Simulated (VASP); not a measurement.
## Br: single point with PBEsol+D3(BJ)

Br:

```
Br
1.0
    -1.27001    1.65168    3.33072
     1.27001   -1.65168    3.33072
     1.27001    1.65168   -3.33072
Br
1
Cartesian
  0.0000 0.0000 0.0000
```

```json
{
 "Program": "VASP 6.6.1",
 "Task": "single point",
 "Functional": "PBEsol",
 "Dispersion": "D3(BJ)",
 "Potentials or basis": "VASP PAW PBE potentials, release 64 (Br)",
 "Cutoff": "520 eV",
 "k mesh": "13 × 13 × 13",
 "Occupations": "fermi-dirac, width 0.05 eV",
 "Spin": "no spin polarisation",
 "Dipole correction": "no",
 "Further INCAR settings": "ALGO = Normal; EDIFF = 1e-06; NBANDS = 10"
}
```

| Item | Value |
| --- | --- |
| Pressure | -0.1 GPa |
| Band gap on the k mesh | zero (an odd number of electrons rules out a gap without spin polarisation) |
| Dispersion energy per atom | -0.220 eV |

Stress tensor (GPa, compression positive):
```
 0.01  0.00  0.00
 0.00 -0.13  0.00
 0.00  0.00 -0.17
```

Levels at points of the mesh, in eV from the Fermi level:
| k point | band 1 | band 2 | band 3 | band 4 | band 5 | band 6 | band 7 |
| --- | --- | --- | --- | --- | --- | --- | --- |
| (0.00, 0.00, 0.00) | -16.25 | -1.74 | -0.97 | 4.13 | 5.41 | 9.45 | 12.16 |

Run time: 50 s on 1 thread of Intel(R) Xeon(R) 6975P-C (Granite Rapids), on a shared host, peak memory 0.24 GiB.

Caveat: three body term missing; the PAW data sets were made with another functional, which shifts forces and pressure a little; an odd number of electrons without spin polarisation forces a metal; a magnetic or distorted state may lie lower.
